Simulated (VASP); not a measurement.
# Bi (R-3m) in VASP: single point with PBEsol

Aim: the single point of Bi with PBEsol.

All numbers are computed with VASP 6.6.1; they aren't measurements. Logs are shortened: lines on timing, memory, paths and dates and some standing lists are left out, and cuts for length are marked.

## (1) The cell of the first run

It takes space group R-3m (No. 166, trigonal). The conventional cell has a = 4.552 Å, b = 4.552 Å, c = 11.832 Å, α = 90.00°, β = 90.00°, γ = 120.00°. Within 4.1 Å of Bi (site symmetry 3m) lie 6 Bi at 3.09 to 3.51 Å.

## (2) Single point, PBEsol, non-collinear spin, zero start, spin-orbit coupling

INCAR

```
  ALGO = Fast
  EDIFF = 1E-6
  ENCUT = 520
  GGA = PS
  GGA_COMPAT = False
  ISIF = 2
  ISMEAR = 0
  LASPH = True
  LCHARG = False
  LORBIT = 11
  LORBMOM = True
  LREAL = False
  LSORBIT = True
  LWAVE = False
  MAGMOM = 0 0 0 0 0 0
  NBANDS = 42
  NELM = 150
  PREC = Accurate
  SIGMA = 0.05
```

KPOINTS

```
k-points
0
Gamma
  8 8 8
```

POSCAR

```
Bi
1.0
    2.2759373604      1.3140130477      3.9441321989
   -2.2759373604      1.3140130477      3.9441321989
    0.0000000000     -2.6280260953      3.9441321989
Bi
2
Direct
    0.2351433769      0.2351433769      0.2351433769
    0.7648566231      0.7648566231      0.7648566231
```

Potentials or basis: VASP PAW PBE potentials, release 64 (Bi_d).

On the command line:

```console
cat potpaw_PBE.64/Bi_d/POTCAR > POTCAR
mpirun -np 1 vasp_ncl > vasp.out
```

OUTCAR:

```text
EDIFF = 1E-6
   ENCUT = 520
   GGA = PS
   ISIF = 2
   ISMEAR = 0
   LASPH = True
   LORBIT = 11
   LREAL = False
   LSORBIT = True
   NELM = 150
   PREC = Accurate

 ion  position               nearest neighbor table
   1  0.235  0.235  0.235-   2 3.09   2 3.09   2 3.09   2 3.51   2 3.51   2 3.51
   2  0.765  0.765  0.765-   1 3.09   1 3.09   1 3.09   1 3.51   1 3.51   1 3.51

  LATTYP: Found a trigonal (rhomboedric) cell.
 ALAT       =     4.7394830900
 COS(alpha) =     0.5388006894

  Lattice vectors:

 A1 = (   2.2759373604,   1.3140130477,   3.9441321989)
 A2 = (  -2.2759373604,   1.3140130477,   3.9441321989)
 A3 = (   0.0000000000,  -2.6280260953,   3.9441321989)

Analysis of symmetry for initial positions (statically):
=====================================================================
 Subroutine PRICEL returns:
 Original cell was already a primitive cell.

 Routine SETGRP: Setting up the symmetry group for a
 trigonal (rhombohedral) supercell.

 Subroutine GETGRP returns: Found 12 space group operations
 (whereof 12 operations were pure point group operations)
 out of a pool of 12 trial point group operations.

The static configuration has the point symmetry D_3d.

Analysis of symmetry for dynamics (positions and initial velocities):
=====================================================================
 Subroutine PRICEL returns:
 Original cell was already a primitive cell.

 Routine SETGRP: Setting up the symmetry group for a
 trigonal (rhombohedral) supercell.

 Subroutine GETGRP returns: Found 12 space group operations
 (whereof 12 operations were pure point group operations)
 out of a pool of 12 trial point group operations.

The dynamic configuration has the point symmetry D_3d.

Analysis of structural, dynamic, and magnetic symmetry:
=====================================================================
 Subroutine PRICEL returns:
 Original cell was already a primitive cell.

 Routine SETGRP: Setting up the symmetry group for a
 trigonal (rhombohedral) supercell.

 Subroutine GETGRP returns: Found 12 space group operations
 (whereof 12 operations were pure point group operations)
 out of a pool of 12 trial point group operations.

The overall configuration has the point symmetry D_3d.

 Subroutine INISYM returns: Found 12 space group operations
 (whereof 12 operations are pure point group operations),
 and found     1 'primitive' translations

----------------------------------------------------------------------------------------

                                     Primitive cell

  volume of cell :      70.7722

  direct lattice vectors                    reciprocal lattice vectors
     2.275937360  1.314013048  3.944132199     0.219689702  0.126837908  0.084513732
    -2.275937360  1.314013048  3.944132199    -0.219689702  0.126837908  0.084513732
     0.000000000 -2.628026095  3.944132199     0.000000000 -0.253675817  0.084513732

  length of vectors
     4.739483090  4.739483090  4.739483090     0.267383603  0.267383603  0.267383603

  position of ions in fractional coordinates (direct lattice)
     0.235143377  0.235143377  0.235143377
     0.764856623  0.764856623  0.764856623

  ion indices of the primitive-cell ions
   primitive index   ion index
                 1           1
                 2           2

----------------------------------------------------------------------------------------

 KPOINTS: k-points

Automatic generation of k-mesh.
 Grid dimensions read from file:
 generate k-points for:    8    8    8

 Generating k-lattice:

  Cartesian coordinates                     Fractional coordinates (reciprocal lattice)
     0.027461213  0.015854739  0.010564217     0.125000000  0.000000000  0.000000000
    -0.027461213  0.015854739  0.010564217     0.000000000  0.125000000  0.000000000
     0.000000000 -0.031709477  0.010564217     0.000000000  0.000000000  0.125000000

  Length of vectors
     0.033422950  0.033422950  0.033422950

  Shift w.r.t. Gamma in fractional coordinates (k-lattice)
     0.000000000  0.000000000  0.000000000

 Subroutine IBZKPT returns following result:
 ===========================================

 Found     65 irreducible k-points:

 Following reciprocal coordinates:
            Coordinates               Weight
  0.000000  0.000000  0.000000      1.000000
  0.125000  0.000000  0.000000      6.000000
  0.250000  0.000000  0.000000      6.000000
  0.375000  0.000000  0.000000      6.000000
[... 43 lines left out ...]
   IBRION =     -1    ionic relax: 0-MD 1-quasi-New 2-CG
   NFREE  =      0    steps in history (QN), initial steepest desc. (CG)
   ISIF   =      2    stress and relaxation
   ISYM   =      2    0-nonsym 1-usesym 2-fastsym
   POTIM  = 0.5000    time-step for ionic-motion
   TEBEG  =    0.0;   TEEND  =   0.0 temperature during run
   PSTRESS=    0.0 pullay stress
   NELECT =      30.0000    total number of electrons
   NUPDOWN=      -1.0000    fix difference up-down
   EMIN   =  10.00;   EMAX   =-10.00  energy-range for DOS
   EFERMI =   0.00;   METHOD = LEGACY
   ISMEAR =     0;   SIGMA  =   0.05  broadening in eV -4-tet -1-fermi 0-gaus
   EFERMI_NEDOS =   21; number of points for ismear=-14 and -15
   IALGO  =     68    algorithm
   IMIX   =      4    mixing-type and parameters
     AMIX     =   0.40;   BMIX     =  1.00
     AMIX_MAG =   1.60;   BMIX_MAG =  1.00
  volume/ion in A,a.u.               =      35.39       238.80
  Fermi-wavevector in a.u.,A,eV,Ry     =   1.229781  2.323949 20.576916  1.512361
  Thomas-Fermi vector in A             =   2.364655
   LORBIT       =     11    0 simple, 1 ext, 2 COOP (PROOUT), +10 PAW based schemes
   GGA     = PS    functional components
   LHFCALC =     F    Hartree Fock is set to
   AEXX    =    0.0000 exact exchange contribution
   IVDW    =     0    specifies the selected vdW correction
   LEPSILON=     F    determine dielectric tensor
   LRPA    =     F    only Hartree local field effects (RPA)
 RMM-DIIS sequential band-by-band and
 Gauss-broadening in eV      SIGMA  =   0.05
  energy-cutoff  :      520.00
  volume of cell :       70.77
 maximum number of plane-waves:      3892
   NGX = 17   NGY = 17   NGZ = 17

 number of electron      30.0000000 magnetization       0.0000000      0.0000000      0.0000000

 number of electron      29.9999995 magnetization       0.0000000     -0.0000000      0.0000000

 number of electron      29.9999995 magnetization       0.0000000     -0.0000000     -0.0000000

 Free energy of the ion-electron system (eV)
  ---------------------------------------------------
  ext. energy  EPLUGINS =         0.00000000
  ---------------------------------------------------
  free energy    TOTEN  =       -10.22807099 eV

  energy without entropy =      -10.22782967  energy(sigma->0) =      -10.22795033

 E-fermi :   6.0465     XC(G=0):  -9.6499

 val. band max:        6.0105524496   @ k =   0.3750   0.3750   0.3750
 cond. band min:       6.0513093474   @ k =   0.5000   0.0000   0.0000
 fundamental gap:      0.0407568978
 Fermi energy:         6.0465055359

 k-point     1 :       0.0000    0.0000    0.0000
  band No.  band energies     occupation
      1     -18.1468      1.00000
      2     -18.1468      1.00000
      3     -18.1383      1.00000
      4     -18.1383      1.00000
      5     -18.0775      1.00000
      6     -18.0775      1.00000
[... 1069 lines left out ...]
     41      13.6429      0.00000
     42      14.0308      0.00000

 [... further k-points ...]

------------------------ aborting loop because EDIFF is reached ----------------------------------------

  FORCE on cell =-STRESS in cart. coord.  units (eV):
  Direction    XX          YY          ZZ          XY          YZ          ZX
  --------------------------------------------------------------------------------------
  -------------------------------------------------------------------------------------
  Total       -0.0195559     -0.0195559     -0.1039299      0.0000000     -0.0000000      0.0000000
  in kB       -0.4427166     -0.4427166     -2.3528178      0.0000000     -0.0000000      0.0000000
  external PRESSURE =      -1.0794170 kB  Pullay stress =       0.0000000 kB

 VOLUME and BASIS-vectors are now :
 -----------------------------------------------------------------------------
  energy-cutoff  :      520.00
  volume of cell :       70.77
      direct lattice vectors                 reciprocal lattice vectors
     2.275937360  1.314013048  3.944132199     0.219689702  0.126837908  0.084513732
    -2.275937360  1.314013048  3.944132199    -0.219689702  0.126837908  0.084513732
     0.000000000 -2.628026095  3.944132199     0.000000000 -0.253675817  0.084513732

 POSITION                                       TOTAL-FORCE (eV/Angst)
 -----------------------------------------------------------------------------------
      0.00000      0.00000      2.78231         0.000000     -0.000000     -0.033839
      0.00000      0.00000      9.05009         0.000000      0.000000      0.033839
 -----------------------------------------------------------------------------------
    total drift:                               -0.000000     -0.000000      0.000000

  FREE ENERGIE OF THE ION-ELECTRON SYSTEM (eV)
  ---------------------------------------------------
  free  energy   TOTEN  =       -10.2280709950 eV

  energy  without entropy=      -10.2278296702  energy(sigma->0) =      -10.22795033

 orbital moment (x)

 # of ion     p       d       tot
 ----------------------------------------
  1         0.000   0.000   0.000
  2         0.000   0.000   0.000
 ----------------------------------------
            0.000   0.000   0.000

 orbital moment (y)

 # of ion     p       d       tot
 ----------------------------------------
  1         0.000   0.000   0.000
  2         0.000  -0.000  -0.000
 ----------------------------------------
            0.000   0.000   0.000

 orbital moment (z)

 # of ion     p       d       tot
 ----------------------------------------
  1         0.000  -0.000  -0.000
  2         0.000   0.000   0.000
 ----------------------------------------
            0.000   0.000   0.000

 Spin-Orbit-Coupling matrix elements

 Ion:    1  E_soc:     -1.6981984
 l=   1
     0.0000000    -0.2172907    -0.2176307
    -0.2172907     0.0000000    -0.2172907
    -0.2176307    -0.2172907     0.0000000
 l=   2
     0.0000000    -0.0130960     0.0000000    -0.0130960    -0.0525409
    -0.0130960     0.0000000    -0.0394523    -0.0130576    -0.0130960
     0.0000000    -0.0394523     0.0000000    -0.0394523     0.0000000
    -0.0130960    -0.0130576    -0.0394523     0.0000000    -0.0130960
    -0.0525409    -0.0130960     0.0000000    -0.0130960     0.0000000
 l=   3
     0.0000000     0.0000000     0.0000000     0.0000000     0.0000000     0.0000000     0.0000000
     0.0000000     0.0000000     0.0000000     0.0000000     0.0000000     0.0000000     0.0000000
     0.0000000     0.0000000     0.0000000     0.0000000     0.0000000     0.0000000     0.0000000
     0.0000000     0.0000000     0.0000000     0.0000000     0.0000000     0.0000000     0.0000000
     0.0000000     0.0000000     0.0000000     0.0000000     0.0000000     0.0000000     0.0000000
     0.0000000     0.0000000     0.0000000     0.0000000     0.0000000     0.0000000     0.0000000
     0.0000000     0.0000000     0.0000000     0.0000000     0.0000000     0.0000000     0.0000000

 Ion:    2  E_soc:     -1.6981984
 l=   1
     0.0000000    -0.2172907    -0.2176307
    -0.2172907     0.0000000    -0.2172907
    -0.2176307    -0.2172907     0.0000000
 l=   2
     0.0000000    -0.0130960     0.0000000    -0.0130960    -0.0525409
    -0.0130960     0.0000000    -0.0394523    -0.0130576    -0.0130960
     0.0000000    -0.0394523     0.0000000    -0.0394523     0.0000000
    -0.0130960    -0.0130576    -0.0394523     0.0000000    -0.0130960
    -0.0525409    -0.0130960     0.0000000    -0.0130960     0.0000000
 l=   3
     0.0000000     0.0000000     0.0000000     0.0000000     0.0000000     0.0000000     0.0000000
     0.0000000     0.0000000     0.0000000     0.0000000     0.0000000     0.0000000     0.0000000
     0.0000000     0.0000000     0.0000000     0.0000000     0.0000000     0.0000000     0.0000000
     0.0000000     0.0000000     0.0000000     0.0000000     0.0000000     0.0000000     0.0000000
     0.0000000     0.0000000     0.0000000     0.0000000     0.0000000     0.0000000     0.0000000
     0.0000000     0.0000000     0.0000000     0.0000000     0.0000000     0.0000000     0.0000000
     0.0000000     0.0000000     0.0000000     0.0000000     0.0000000     0.0000000     0.0000000

 total charge

# of ion       s       p       d       tot
------------------------------------------
    1        1.520   1.356   9.914  12.790
    2        1.520   1.356   9.914  12.790
--------------------------------------------------
tot          3.041   2.712  19.828  25.581

 magnetization (x)

# of ion       s       p       d       tot
------------------------------------------
    1        0.000   0.000   0.000   0.000
    2        0.000   0.000   0.000   0.000
--------------------------------------------------
tot          0.000   0.000   0.000   0.000

 magnetization (y)

# of ion       s       p       d       tot
------------------------------------------
    1        0.000   0.000   0.000   0.000
    2        0.000   0.000   0.000   0.000
--------------------------------------------------
tot          0.000   0.000   0.000   0.000

 magnetization (z)

# of ion       s       p       d       tot
------------------------------------------
    1        0.000   0.000   0.000   0.000
    2        0.000   0.000   0.000   0.000
--------------------------------------------------
tot          0.000   0.000   0.000   0.000
```

It took 10 min on 1 thread of Intel Xeon Platinum 8375C at 2.90GHz (Ice Lake), shared host; peak memory 0.52 GiB.

Results:

```yaml
Free_energy: -10.2281 eV
Pressure: -0.1 GPa
Largest_force: 0.034 eV/Å
Net_moment: 0.00 μB per cell
Valence_electrons_inside_the_program's_atomic_spheres: Bi 12.79
```

Forces on the atoms (eV/Å):
```
Bi   0.000  0.000 -0.034
Bi   0.000  0.000  0.034
```

Moments on the atoms (μB; x, y, z):
```
Bi  0.00 0.00 0.00
Bi  0.00 0.00 0.00
```

Caveat: the PAW data sets were made with another functional, which shifts forces and pressure a little.
